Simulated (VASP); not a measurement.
# Mg16HO15 (a cell with a defect) in VASP: single point with PBE

Aim: the single point of Mg16HO15 (a cell with a defect) with PBE.

Everything below comes from runs of VASP 6.6.1. Logs are shortened: lines on timing, memory, paths and dates and some standing lists are left out, and cuts for length are marked.

## Step 1: The cell of the first run

The cell holds a defect, 32 atoms: a = 7.369 Å, b = 7.369 Å, c = 7.369 Å, α = 109.47°, β = 109.47°, γ = 109.47°.

## Step 2: Single point, PBE

File INCAR:

```
SYSTEM = Mg16HO15
  PREC = Accurate
  ENCUT = 520
  EDIFF = 1E-6
  ISMEAR = 0
  SIGMA = 0.01
  LREAL = Auto
  LASPH = .True.
  NELM = 120
  ALGO = Normal
  ISIF = 2
  LWAVE = .False.
  LCHARG = .True.
  GGA = PE
  LELF = .True.
  LVHAR = .True.
  NELECT = 122.0
  NBANDS = 84
  GGA_COMPAT = .False.
```

File KPOINTS:

```
Automatic mesh
0
Gamma
  1 1 1
  0.25 0.25 0.25
```

File POSCAR:

```
Mg16HO15
1.0
   -4.2543812303      4.2543812303      4.2543812303
    4.2543812303     -4.2543812303      4.2543812303
    4.2543812303      4.2543812303     -4.2543812303
Mg O H
16 15 1
Direct
    0.0005090815      0.0002144343     -0.0008205872
    0.0003765485      0.2502071102      0.7490932657
    0.0005923653      0.5003415528      0.4991379106
    0.0004654329      0.7502106598      0.2491222167
    0.2504496769      0.0003337195      0.7492375082
    0.2405302603      0.2403051178      0.4991349300
    0.2406952446      0.5002471063      0.2392277797
    0.2505237153      0.7501910589     -0.0008860945
    0.5003855642      0.0002221538      0.4991823054
    0.5005410083      0.2403670928      0.2392476070
    0.5005567031      0.5002290945     -0.0009358860
    0.5005884242      0.7602655383      0.7590958505
    0.7504810458      0.0002399324      0.2491688928
    0.7505429955      0.2502385229     -0.0008236002
    0.7604695076      0.5002570608      0.7590916713
    0.7603884627      0.7601631636      0.4991032622
    0.0004229447      0.0002619518      0.4990509012
    0.0046970489      0.2523872886      0.2511956356
    0.0004830913      0.5002678387     -0.0008794388
   -0.0037114832      0.7481966511      0.7469959929
    0.2525332680      0.0044724034      0.2511828636
    0.2525963674      0.2523428757      0.0032228869
    0.2525786299      0.5002824994      0.7469975040
    0.2525789048      0.7482085150      0.4991131297
    0.5004859131      0.0002920300     -0.0009037013
    0.5004599295      0.2524135534      0.7470092024
    0.5004546422      0.7481579666      0.2511038521
    0.7483861865     -0.0038943716      0.7470044004
    0.7483680064      0.2523890694      0.4991426575
    0.7483539660      0.5002962186      0.2511688931
    0.7483739574      0.7481190094     -0.0051297252
    0.5005902141      0.5006008042      0.4992106549
```

Potentials or basis: VASP PAW PBE potentials, release 64 (Mg, O, H).

Command:

```
$ cat potpaw_PBE.64/Mg/POTCAR potpaw_PBE.64/O/POTCAR potpaw_PBE.64/H/POTCAR > POTCAR
$ mpirun -np 1 vasp_std > vasp.out
```

OUTCAR:

```text
SYSTEM = Mg16HO15
   PREC = Accurate
   ENCUT = 520
   EDIFF = 1E-6
   ISMEAR = 0
   LREAL = Auto
   LASPH = .True.
   NELM = 120
   ISIF = 2
   GGA = PE
   NELECT = 122.0

 ion  position               nearest neighbor table
   1  0.001  0.000  0.999-  21 2.13  31 2.13  20 2.13  18 2.13  22 2.13  28 2.13   5 3.01   4 3.01
                            14 3.01  13 3.01   8 3.01   2 3.01  12 3.01   6 3.01  15 3.01  10 3.01
   2  0.000  0.250  0.749-  19 2.13  17 2.13  28 2.14  29 2.14  22 2.15  23 2.15  15 2.95  16 2.95
                             6 2.95   7 2.95  14 3.01  13 3.01   5 3.01   8 3.01   9 3.01   1 3.01
   3  0.001  0.500  0.499-  24 2.13  23 2.13  18 2.13  20 2.13  30 2.13  29 2.13   4 3.01  14 3.01
                             8 3.01   5 3.01   2 3.01  13 3.01   6 3.01  12 3.01   7 3.01  16 3.01
   4  0.000  0.750  0.249-  19 2.13  17 2.13  30 2.14  24 2.14  31 2.15  21 2.15  15 2.95  16 2.95
                             6 2.95   7 2.95   3 3.01  11 3.01   9 3.01   1 3.01  14 3.01  13 3.01
   5  0.250  0.000  0.749-  25 2.13  17 2.13  22 2.14  20 2.14  26 2.15  24 2.15  10 2.95  16 2.95
                             6 2.95  12 2.95   1 3.01  11 3.01   2 3.01   9 3.01   3 3.01   8 3.01
   6  0.241  0.240  0.499-  17 2.04  26 2.11  21 2.11  23 2.11  18 2.11  32 2.21  13 2.95   5 2.95
                             4 2.95   2 2.95  11 3.01   9 3.01   1 3.01   3 3.01   7 3.13  10 3.13
   7  0.241  0.500  0.239-  19 2.04  27 2.11  22 2.11  18 2.11  24 2.11  32 2.21   8 2.95   2 2.95
                            14 2.95   4 2.95   9 3.01   3 3.01  11 3.01   1 3.01  16 3.13  10 3.13
   8  0.251  0.750  0.999-  19 2.13  25 2.13  27 2.14  23 2.14  21 2.15  20 2.15  15 2.95   7 2.95
                            12 2.95  10 2.95  13 3.01   3 3.01   2 3.01  11 3.01   5 3.01   1 3.01
   9  0.500  0.000  0.499-  24 2.13  28 2.13  26 2.13  21 2.13  29 2.13  27 2.13   4 3.01   2 3.01
                             5 3.01  14 3.01  12 3.01   8 3.01  13 3.01   6 3.01   7 3.01  15 3.01
  10  0.501  0.240  0.239-  25 2.04  29 2.11  30 2.11  21 2.11  22 2.11  32 2.21   5 2.95  13 2.95
                            14 2.95   8 2.95   1 3.01  11 3.01   3 3.01   9 3.01   7 3.13  16 3.13
  11  0.501  0.500  0.999-  26 2.13  30 2.13  31 2.13  22 2.13  27 2.13  23 2.13   5 3.01   4 3.01
                            14 3.01   8 3.01  13 3.01  15 3.01   6 3.01   2 3.01  12 3.01   7 3.01
  12  0.501  0.760  0.759-  25 2.04  31 2.11  28 2.11  23 2.11  24 2.11  32 2.21  14 2.95  13 2.95
                             8 2.95   5 2.95   9 3.01   1 3.01   3 3.01  11 3.01  16 3.13   7 3.13
  13  0.750  0.000  0.249-  17 2.13  25 2.13  27 2.14  29 2.15  31 2.15  18 2.15  16 2.95   6 2.95
                            10 2.95  12 2.95   2 3.01   8 3.01  14 3.01  11 3.01   4 3.01   1 3.01
  14  0.751  0.250  0.999-  25 2.13  19 2.13  18 2.14  28 2.14  30 2.15  26 2.15  12 2.95  10 2.95
                            15 2.95   7 2.95   2 3.01   3 3.01   4 3.01  11 3.01   1 3.01  13 3.01
  15  0.760  0.500  0.759-  19 2.04  29 2.11  31 2.11  26 2.11  20 2.11  32 2.21   2 2.95   4 2.95
                             8 2.95  14 2.95  11 3.01   1 3.01   9 3.01   3 3.01  10 3.13  12 3.13
  16  0.760  0.760  0.499-  17 2.04  20 2.11  30 2.11  28 2.11  27 2.11  32 2.21  13 2.95   2 2.95
                             4 2.95   5 2.95   3 3.01  11 3.01   9 3.01   1 3.01   7 3.13  12 3.13
  17  0.000  0.000  0.499-   6 2.04  16 2.04  13 2.13   4 2.13   2 2.13   5 2.13
  18  0.005  0.252  0.251-   7 2.11   6 2.11   3 2.13   1 2.13  14 2.14  13 2.15
  19  0.000  0.500  0.999-  15 2.04   7 2.04   4 2.13   8 2.13   2 2.13  14 2.13
  20  0.996  0.748  0.747-  16 2.11  15 2.11   1 2.13   3 2.13   5 2.14   8 2.15
  21  0.253  0.004  0.251-   6 2.11  10 2.11   1 2.13   9 2.13   4 2.15   8 2.15
  22  0.253  0.252  0.003-   7 2.11  10 2.11  11 2.13   1 2.13   5 2.14   2 2.15
[... 8 lines left out ...]
  31  0.748  0.748  0.995-  12 2.11  15 2.11  11 2.13   1 2.13   4 2.15  13 2.15
  32  0.501  0.501  0.499-  16 2.21   7 2.21  12 2.21  15 2.21  10 2.21   6 2.21

  LATTYP: Found a body centered cubic cell.
 ALAT       =     8.5087624606

  Lattice vectors:

 A1 = (  -4.2543812303,   4.2543812303,   4.2543812303)
 A2 = (   4.2543812303,  -4.2543812303,   4.2543812303)
 A3 = (   4.2543812303,   4.2543812303,  -4.2543812303)

Analysis of symmetry for initial positions (statically):
=====================================================================
 Subroutine PRICEL returns:
 Original cell was already a primitive cell.

 Routine SETGRP: Setting up the symmetry group for a
 body centered cubic supercell.

 Subroutine GETGRP returns: Found  1 space group operations
 (whereof  1 operations were pure point group operations)
 out of a pool of 48 trial point group operations.

The static configuration has the point symmetry C_1 .

Analysis of symmetry for dynamics (positions and initial velocities):
=====================================================================
 Subroutine PRICEL returns:
 Original cell was already a primitive cell.

 Routine SETGRP: Setting up the symmetry group for a
 body centered cubic supercell.

 Subroutine GETGRP returns: Found  1 space group operations
 (whereof  1 operations were pure point group operations)
 out of a pool of 48 trial point group operations.

The dynamic configuration has the point symmetry C_1 .

 Subroutine INISYM returns: Found  1 space group operations
 (whereof  1 operations are pure point group operations),
 and found     1 'primitive' translations

----------------------------------------------------------------------------------------

                                     Primitive cell

  volume of cell :     308.0131

  direct lattice vectors                    reciprocal lattice vectors
    -4.254381230  4.254381230  4.254381230     0.000000000  0.117525904  0.117525904
     4.254381230 -4.254381230  4.254381230     0.117525904  0.000000000  0.117525904
     4.254381230  4.254381230 -4.254381230     0.117525904  0.117525904  0.000000000

  length of vectors
     7.368804446  7.368804446  7.368804446     0.166206727  0.166206727  0.166206727

  position of ions in fractional coordinates (direct lattice)
     0.000509081  0.000214434  0.999179413
     0.000376549  0.250207110  0.749093266
     0.000592365  0.500341553  0.499137911
     0.000465433  0.750210660  0.249122217
     0.250449677  0.000333719  0.749237508
     0.240530260  0.240305118  0.499134930
[... 24 lines left out ...]
     0.748373957  0.748119009  0.994870275
     0.500590214  0.500600804  0.499210655

  ion indices of the primitive-cell ions
   primitive index   ion index
                 1           1
                 2           2
                 3           3
                 4           4
                 5           5
                 6           6
[... 24 lines left out ...]
                31          31
                32          32

----------------------------------------------------------------------------------------

 KPOINTS: Automatic mesh

Automatic generation of k-mesh.
 Grid dimensions read from file:
 generate k-points for:    1    1    1

 Generating k-lattice:

  Cartesian coordinates                     Fractional coordinates (reciprocal lattice)
     0.000000000  0.117525904  0.117525904     1.000000000  0.000000000  0.000000000
     0.117525904  0.000000000  0.117525904     0.000000000  1.000000000  0.000000000
     0.117525904  0.117525904  0.000000000     0.000000000  0.000000000  1.000000000

  Length of vectors
     0.166206727  0.166206727  0.166206727

  Shift w.r.t. Gamma in fractional coordinates (k-lattice)
     0.250000000  0.250000000  0.250000000

 Subroutine IBZKPT returns following result:
 ===========================================

 Found      1 irreducible k-points:

 Following reciprocal coordinates:
            Coordinates               Weight
  0.250000  0.250000  0.250000      2.000000
   k-points           NKPTS =      1   k-points in BZ     NKDIM =      1   number of bands    NBANDS=     84
   number of dos      NEDOS =    301   number of ions     NIONS =     32
   total plane-waves  NPLWV = 175616
   dimension x,y,z NGX =    56 NGY =   56 NGZ =   56
   dimension x,y,z NGXF=   112 NGYF=  112 NGZF=  112
   ions per type =              16  15   1
   NGX,Y,Z   is equivalent  to a cutoff of  12.63, 12.63, 12.63 a.u.
   NGXF,Y,Z  is equivalent  to a cutoff of  25.27, 25.27, 25.27 a.u.
 SYSTEM =  Mg16HO15
   PREC   = accura    normal or accurate (medium, high low for compatibility)
   ISTART =      0    job   : 0-new  1-cont  2-samecut
   ICHARG =      2    charge: 1-file 2-atom 10-const
   ISPIN  =      1    spin polarized calculation?
   LNONCOLLINEAR =      F non collinear calculations
   LSORBIT =      F    spin-orbit coupling
   LASPH  =      T    aspherical Exc in radial PAW
   ENCUT  =  520.0 eV  38.22 Ry    6.18 a.u.  13.70 13.70 13.70*2*pi/ulx,y,z
   NELM   =    120;   NELMIN=  2; NELMDL= -5     # of ELM steps
   EDIFF  = 0.1E-05   stopping-criterion for ELM
   LREAL  =      T    real-space projection
   EDIFFG = 0.1E-04   stopping-criterion for IOM
   NSW    =      0    number of steps for IOM
   IBRION =     -1    ionic relax: 0-MD 1-quasi-New 2-CG
   NFREE  =      0    steps in history (QN), initial steepest desc. (CG)
   ISIF   =      2    stress and relaxation
   ISYM   =      2    0-nonsym 1-usesym 2-fastsym
   POTIM  = 0.5000    time-step for ionic-motion
   TEBEG  =    0.0;   TEEND  =   0.0 temperature during run
   PSTRESS=    0.0 pullay stress
   NELECT =     122.0000    total number of electrons
   NUPDOWN=      -1.0000    fix difference up-down
   EMIN   =  10.00;   EMAX   =-10.00  energy-range for DOS
   EFERMI =   0.00;   METHOD = LEGACY
   ISMEAR =     0;   SIGMA  =   0.01  broadening in eV -4-tet -1-fermi 0-gaus
   EFERMI_NEDOS =   21; number of points for ismear=-14 and -15
   IALGO  =     38    algorithm
   IMIX   =      4    mixing-type and parameters
     AMIX     =   0.40;   BMIX     =  1.00
     AMIX_MAG =   1.60;   BMIX_MAG =  1.00
  volume/ion in A,a.u.               =       9.63        64.96
  Fermi-wavevector in a.u.,A,eV,Ry     =   1.202278  2.271977 19.666858  1.445473
  Thomas-Fermi vector in A             =   2.338064
   LORBIT       =      0    0 simple, 1 ext, 2 COOP (PROOUT), +10 PAW based schemes
   GGA     = PE    functional components
   LHFCALC =     F    Hartree Fock is set to
   AEXX    =    0.0000 exact exchange contribution
   IVDW    =     0    specifies the selected vdW correction
   LEPSILON=     F    determine dielectric tensor
   LRPA    =     F    only Hartree local field effects (RPA)
 non-spin polarized calculation
 Gauss-broadening in eV      SIGMA  =   0.01
  energy-cutoff  :      520.00
  volume of cell :      308.01
 maximum number of plane-waves:      8280
 NGX is ok and might be reduce to    54

 number of electron     122.0000010 magnetization

 Free energy of the ion-electron system (eV)
  ---------------------------------------------------
  ext. energy  EPLUGINS =         0.00000000
  ---------------------------------------------------
  free energy    TOTEN  =      -189.43543259 eV

  energy without entropy =     -189.43543259  energy(sigma->0) =     -189.43543259

 E-fermi :   2.6602     XC(G=0): -10.7963

 val. band max:        2.5511139080   @ k =   0.2500   0.2500   0.2500
 cond. band min:       8.8898213166   @ k =   0.2500   0.2500   0.2500
 fundamental gap:      6.3387074087
 Fermi energy:         2.6601916440

 k-point     1 :       0.2500    0.2500    0.2500
  band No.  band energies     occupation
      1     -13.7037      2.00000
      2     -13.7036      2.00000
      3     -13.7030      2.00000
      4     -13.4830      2.00000
      5     -13.0438      2.00000
      6     -13.0436      2.00000
[... 65 lines left out ...]
     72      12.2948      0.00000
     73      12.2952      0.00000
 [bands above 73 left out]

------------------------ aborting loop because EDIFF is reached ----------------------------------------

  FORCE on cell =-STRESS in cart. coord.  units (eV):
  Direction    XX          YY          ZZ          XY          YZ          ZX
  --------------------------------------------------------------------------------------
  -------------------------------------------------------------------------------------
  Total       -8.1062607     -8.1099989     -8.1051948     -0.0011997     -0.0020836     -0.0031340
  in kB      -42.1659555    -42.1854001    -42.1604111     -0.0062402     -0.0108379     -0.0163020
  external PRESSURE =     -42.1705889 kB  Pullay stress =       0.0000000 kB

 VOLUME and BASIS-vectors are now :
 -----------------------------------------------------------------------------
  energy-cutoff  :      520.00
  volume of cell :      308.01
      direct lattice vectors                 reciprocal lattice vectors
    -4.254381230  4.254381230  4.254381230     0.000000000  0.117525904  0.117525904
     4.254381230 -4.254381230  4.254381230     0.117525904  0.000000000  0.117525904
     4.254381230  4.254381230 -4.254381230     0.117525904  0.117525904  0.000000000

 POSITION                                       TOTAL-FORCE (eV/Angst)
 -----------------------------------------------------------------------------------
      4.24964      4.25214     -4.24781         0.000453     -0.003249      0.002436
      4.24980      2.12405     -2.12085         0.000503      0.002449      0.004279
      4.24965     -0.00260      0.00764         0.002089     -0.000196     -0.005339
      4.24956     -2.12984      2.13380         0.001423     -0.000206      0.001601
      2.12345      4.25163     -2.12061        -0.004868     -0.000442      0.001427
      2.12255      2.12447     -0.07785         0.000786     -0.002491     -0.023080
[... 24 lines left out ...]
      4.23147      4.23364      2.13409        -0.003302     -0.004304      0.002195
      2.12388      2.12379      2.13562        -0.005077      0.000113     -0.002502
 -----------------------------------------------------------------------------------
    total drift:                                0.011410      0.007415     -0.019067

  FREE ENERGIE OF THE ION-ELECTRON SYSTEM (eV)
  ---------------------------------------------------
  free  energy   TOTEN  =      -189.4354325945 eV

  energy  without entropy=     -189.4354325945  energy(sigma->0) =     -189.43543259
```

It took 1.8 min on 1 thread of AMD EPYC (Zen 3), shared host; peak memory 0.38 GiB.

What came out:

* Free energy: -189.4354 eV
* Largest force: 0.034 eV/Å

Forces in eV/Å, atoms in the order of the input:
```
Mg   0.000 -0.003  0.002
Mg   0.001  0.002  0.004
Mg   0.002  0.000 -0.005
Mg   0.001  0.000  0.002
Mg  -0.005  0.000  0.001
Mg   0.001 -0.002 -0.023
Mg   0.002 -0.034  0.000
Mg   0.003 -0.002  0.001
Mg  -0.002 -0.003  0.006
Mg  -0.028 -0.002  0.000
Mg   0.005 -0.004 -0.003
Mg   0.025 -0.004 -0.004
Mg   0.001 -0.003  0.000
Mg   0.002 -0.003  0.001
Mg  -0.001  0.022  0.002
Mg   0.001 -0.001  0.028
O    0.002  0.004 -0.004
O    0.000  0.007  0.004
O    0.001  0.005 -0.003
O   -0.001 -0.002 -0.005
O    0.004  0.004  0.007
O    0.008  0.007 -0.003
O   -0.005  0.000  0.004
O   -0.006  0.005 -0.001
O    0.002  0.004 -0.002
O   -0.004 -0.002  0.004
O    0.002  0.009 -0.005
O   -0.004  0.001 -0.005
O    0.000 -0.005  0.000
O    0.000  0.006 -0.002
O   -0.003 -0.004  0.002
H   -0.005  0.000 -0.003
```

Caveat: the k points lie up to 1.04 Å⁻¹ apart, too coarse for converged energies, forces and pressures; the cell carries a net charge on a neutralising background, which shifts energy and pressure; the cell is charged against a uniform background, so pressure and absolute levels hang on convention.
